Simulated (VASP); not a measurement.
# Sn8O16F (a cell with a defect) in VASP: a series of runs, part 2 of 2

VASP 6.6.1. Earlier steps stand in the parts before.

## 4. Single point, HSE06, collinear spin

Input file POSCAR:

```
Sn8O16F
1.0
    4.8274600300      4.8274600300      0.0000000000
   -4.8274600300      4.8274600300      0.0000000000
    0.0000000000      0.0000000000      6.4759066800
Sn O F
8 16 1
Direct
    0.0099353800      0.5039580400      0.2443729600
    0.4894065300     -0.0042045400      0.2447331600
   -0.0070208000     -0.0020962700     -0.0075240000
    0.5061658800      0.5014766800     -0.0075162300
    0.0028451500      0.5041640400      0.7444846300
    0.4963768700     -0.0043723700      0.7446344300
   -0.0069067900     -0.0016987600      0.4966394900
    0.5062852800      0.5018422400      0.4966238000
    0.0004976000      0.8109815500      0.2447994300
    0.5544538500      0.3058513800      0.2447384800
   -0.0557155600      0.1938741000      0.2443648200
    0.4990177700      0.6888173000      0.2443226000
    0.3010989700     -0.0192957300     -0.0111966800
    0.8134170000      0.5084815200     -0.0051874500
    0.1981218200      0.5196584700     -0.0115753600
    0.6860560900     -0.0062560300     -0.0050688600
   -0.0124272900      0.8095281300      0.7444280700
    0.4999330700      0.3039576600      0.7447472300
   -0.0005537000      0.1958126500      0.7444064800
    0.5116151800      0.6902445400      0.7446877400
    0.3011560300     -0.0196962400      0.5006487000
    0.8132264200      0.5060030000      0.4941588800
    0.1981988400      0.5191346700      0.5003469500
    0.6858656200     -0.0086892400      0.4943410200
    0.2492007200      0.2499329100      0.2444598400
```

Input file INCAR.step1:

```
PREC = Accurate
ENCUT = 520
EDIFF = 1E-5
ISMEAR = -1
SIGMA = 0.01
LREAL = Auto
LASPH = T
NELM = 200
ALGO = Normal
ISIF = 2
LWAVE = T
LCHARG = F
ISPIN = 2
MAGMOM = 0 0 0 0 0 0 0 0 0 0.37 0.38 0 -0.01 0 0 0 0 0 0 0 0 0 -0.01 0 0.41
LORBIT = 11
NUPDOWN = 1.0
NBANDS = 130
GGA = PE
GGA_COMPAT = F
ISYM = -1
```

Input file INCAR.step2:

```
PREC = Accurate
ENCUT = 520
EDIFF = 1E-6
ISMEAR = -1
SIGMA = 0.01
LREAL = Auto
LASPH = T
NELM = 200
ALGO = Normal
ISIF = 2
LWAVE = F
LCHARG = F
ISPIN = 2
MAGMOM = 0 0 0 0 0 0 0 0 0 0.37 0.38 0 -0.01 0 0 0 0 0 0 0 0 0 -0.01 0 0.41
LORBIT = 11
NUPDOWN = 1.0
GGA = PE
LHFCALC = T
HFSCREEN = 0.2079
PRECFOCK = Fast
NBANDS = 130
ISTART = 1
GGA_COMPAT = F
ISYM = -1
```

Input file KPOINTS:

```
explicit points
1
Reciprocal
  0.25000000   0.25000000   0.25000000 1
```

Command:

```
> cat potpaw_PBE.64/Sn_d/POTCAR potpaw_PBE.64/O/POTCAR potpaw_PBE.64/F/POTCAR > POTCAR
> cp INCAR.step1 INCAR
> mpirun -np 1 vasp_std > vasp.out
> cp INCAR.step2 INCAR
> mpirun -np 1 vasp_std > vasp.out
```

Run time: 12 min. Hardware: 1 thread of Intel Xeon Platinum 8488C (Sapphire Rapids), shared host; peak memory 0.65 GiB.

Results (log left out):

```
Free energy                                           : -192.4138 eV
Pressure                                              : -6.7 GPa
Largest force                                         : 0.411 eV/Å
Net moment                                            : 1.00 μB per cell
Site moments                                          : Sn -0.01, -0.00 (each value once); O -0.00, +0.32, -0.01, +0.00 (each value once); F +0.36 μB
Valence electrons inside the program's atomic spheres : Sn 12.16, 12.22, 12.27 (each value once); O 5.08, 4.99, 5.07, 5.09, 5.06 (each value once); F 6.07
```

Forces on the atoms (eV/Å):
```
Sn  -0.196 -0.006  0.013
Sn   0.190  0.009  0.000
Sn   0.028 -0.183 -0.046
Sn  -0.023  0.184 -0.045
Sn  -0.155  0.029 -0.003
Sn   0.158 -0.023  0.005
Sn   0.027 -0.184  0.040
Sn  -0.018  0.177  0.036
O   -0.105  0.107 -0.002
O   -0.280 -0.282  0.007
O    0.287  0.294 -0.003
O    0.098 -0.110 -0.002
O   -0.063  0.142  0.063
O    0.120  0.034 -0.028
O    0.075 -0.152  0.056
O   -0.099 -0.058 -0.053
O   -0.055  0.134  0.005
O   -0.072  0.050  0.000
O    0.070 -0.050 -0.003
O    0.055 -0.130 -0.004
O   -0.072  0.152 -0.054
O    0.102  0.060  0.046
O    0.055 -0.149 -0.060
O   -0.117 -0.034  0.032
F   -0.008 -0.012  0.003
```

Stress tensor (GPa, compression positive):
```
-6.50 -1.89 -0.03
-1.89 -5.63 -0.52
-0.03 -0.52 -7.92
```

Caveat: the PAW data sets were made with another functional, which shifts forces and pressure a little; the total moment is fixed, so each spin has its own Fermi level and the state may be an excited one.

## 5. Single point, r2SCAN, collinear spin

Input file POSCAR:

```
Sn8O16F
1.0
    4.8274600300      4.8274600300      0.0000000000
   -4.8274600300      4.8274600300      0.0000000000
    0.0000000000      0.0000000000      6.4759066800
Sn O F
8 16 1
Direct
   -0.0025030800      0.5066669600      0.2476527400
    0.5018273500     -0.0066290000      0.2482956500
   -0.0040425900      0.0090893300     -0.0039739500
    0.5033176100      0.4906697000     -0.0042638000
   -0.0026244300      0.5064028700      0.7435084400
    0.5019808600     -0.0068819800      0.7441412800
   -0.0041506800      0.0039652700      0.4959615300
    0.5034961800      0.4957944500      0.4957747400
   -0.0040023900      0.8136495600      0.2467489700
    0.5218577000      0.3012143900      0.2510375500
   -0.0216682600      0.1986084200      0.2509124700
    0.5038381200      0.6863900200      0.2464642700
    0.3064863300     -0.0539612700     -0.0031785500
    0.8099727900      0.5035707700     -0.0042285700
    0.1927959000      0.5538526800     -0.0050134600
    0.6893423700     -0.0037829600     -0.0039279000
   -0.0044473900      0.8134452400      0.7452978700
    0.5211237300      0.3011419800      0.7408146700
   -0.0224809800      0.1985885300      0.7407615800
    0.5032503800      0.6861089500      0.7450300000
    0.3041592400      0.0040685800      0.4963550100
    0.8088224400      0.5144962200      0.4956778100
    0.1951977100      0.4957004600      0.4954332500
    0.6905229700     -0.0147138900      0.4961533900
    0.2497786100      0.2499193300     -0.0042012600
```

Input file INCAR.step1:

```
SYSTEM = Sn8O16F
PREC = Accurate ; ENCUT = 520
ISMEAR = -1 ; SIGMA = 0.01
LREAL = Auto ; LASPH = .True.
NELM = 150 ; ISPIN = 2
MAGMOM = 0 0 0 0 0 0 0 0 0 0 -0.01 0 0.37 0 0.37 0 0 -0.01 0 0 0 0 0 0 0.39 ; NUPDOWN = 1.0
NBANDS = 130 ; GGA = PE
ALGO = Normal ; EDIFF = 1E-4
LWAVE = .True. ; LCHARG = .False.
```

Input file INCAR.step2:

```
SYSTEM = Sn8O16F
PREC = Accurate ; ENCUT = 520
EDIFF = 1E-6 ; ISMEAR = -1
SIGMA = 0.01 ; LREAL = Auto
LASPH = .True. ; NELM = 150
ALGO = Normal ; ISIF = 2
LWAVE = .False. ; LCHARG = .False.
ISPIN = 2 ; MAGMOM = 0 0 0 0 0 0 0 0 0 0 -0.01 0 0.37 0 0.37 0 0 -0.01 0 0 0 0 0 0 0.39
LORBIT = 11 ; NUPDOWN = 1.0
METAGGA = R2SCAN ; LMIXTAU = .True.
NBANDS = 130 ; ISTART = 1
```

Input file KPOINTS:

```
Automatic mesh
0
Gamma
  1 1 1
  0.25 0.25 0.25
```

Command:

```
> cat potpaw_PBE.64/Sn_d/POTCAR potpaw_PBE.64/O/POTCAR potpaw_PBE.64/F/POTCAR > POTCAR
> cp INCAR.step1 INCAR
> mpirun -np 1 vasp_std > vasp.out
> cp INCAR.step2 INCAR
> mpirun -np 1 vasp_std > vasp.out
```

Wall time 30 min (1 thread of AMD EPYC 7R43 (Zen 3), shared host); peak memory 0.6 GiB.

It converged, with:

* Free energy: -340.3284 eV
* Pressure: -4.2 GPa
* Largest force: 0.230 eV/Å
* Net moment: 1.00 μB per cell
* Site moments: Sn -0.01, +0.00 (each value once); O +0.00, -0.00, +0.31 (each value once); F +0.34 μB
* Valence electrons inside the program's atomic spheres: Sn 12.21, 12.15, 12.26 (each value once); O 5.08, 5.07, 5.00, 5.06, 5.09 (each value once); F 6.06

Forces on the atoms (eV/Å):
```
Sn  -0.085 -0.008  0.014
Sn   0.103  0.011  0.019
Sn   0.024 -0.076 -0.002
Sn  -0.022  0.076  0.026
Sn  -0.097  0.010 -0.029
Sn   0.076 -0.006 -0.022
Sn  -0.031 -0.094  0.007
Sn   0.033  0.096 -0.005
O   -0.010  0.006 -0.010
O   -0.095 -0.082 -0.038
O    0.072  0.065 -0.017
O    0.023 -0.046  0.000
O   -0.167  0.144 -0.045
O    0.049 -0.002 -0.007
O    0.171 -0.147  0.045
O   -0.050  0.002  0.004
O   -0.020  0.041 -0.006
O   -0.072 -0.070  0.021
O    0.094  0.083  0.039
O    0.008 -0.003  0.003
O    0.023 -0.011 -0.002
O    0.063 -0.028 -0.001
O   -0.025  0.012  0.012
O   -0.063  0.029 -0.008
F   -0.003 -0.001  0.003
```

Stress tensor (GPa, compression positive):
```
-3.63  1.58  0.00
 1.58 -4.41  0.01
 0.00  0.01 -4.51
```

Caveat: the k points lie up to 0.49 Å⁻¹ apart; the PAW data sets were made with another functional, which shifts forces and pressure a little; the total moment is fixed, so each spin has its own Fermi level and the state may be an excited one.

## 6. The runs side by side

| level | cell | cutoff (eV) | grid for exact exchange (PRECFOCK) | share of exact exchange | screening parameter | pressure (GPa) | moment (μB) | largest force (eV/Å) |
| --- | --- | --- | --- | --- | --- | --- | --- | --- |
| r2SCAN | as given, atomic positions A | 580 | - | - | - | -4.3 | 1.00 | 0.24 |
| r2SCAN | as given, atomic positions B | 580 | - | - | - | -4.3 | 1.00 | 0.23 |
| HSE06 | as given, atomic positions A | 520 | Fast | 0.25 | 0.2079 1/Å | -6.7 | 1.00 | 0.41 |
| r2SCAN | as given, atomic positions B | 520 | - | - | - | -4.2 | 1.00 | 0.23 |

Alike in all rows: task single point; potentials or basis VASP PAW PBE potentials, release 64 (Sn_d, O, F); spin collinear; fixed moment (μB) 1.0; k mesh 1 × 1 × 1, shifted; smearing fermi-dirac 0.01 eV.

Caveats: some runs use coarse meshes; the PAW data sets were made with another functional, which shifts forces and pressure a little; the total moment is fixed, so each spin has its own Fermi level and the state may be an excited one.

Absolute energies hang on the potentials; compare differences alone.
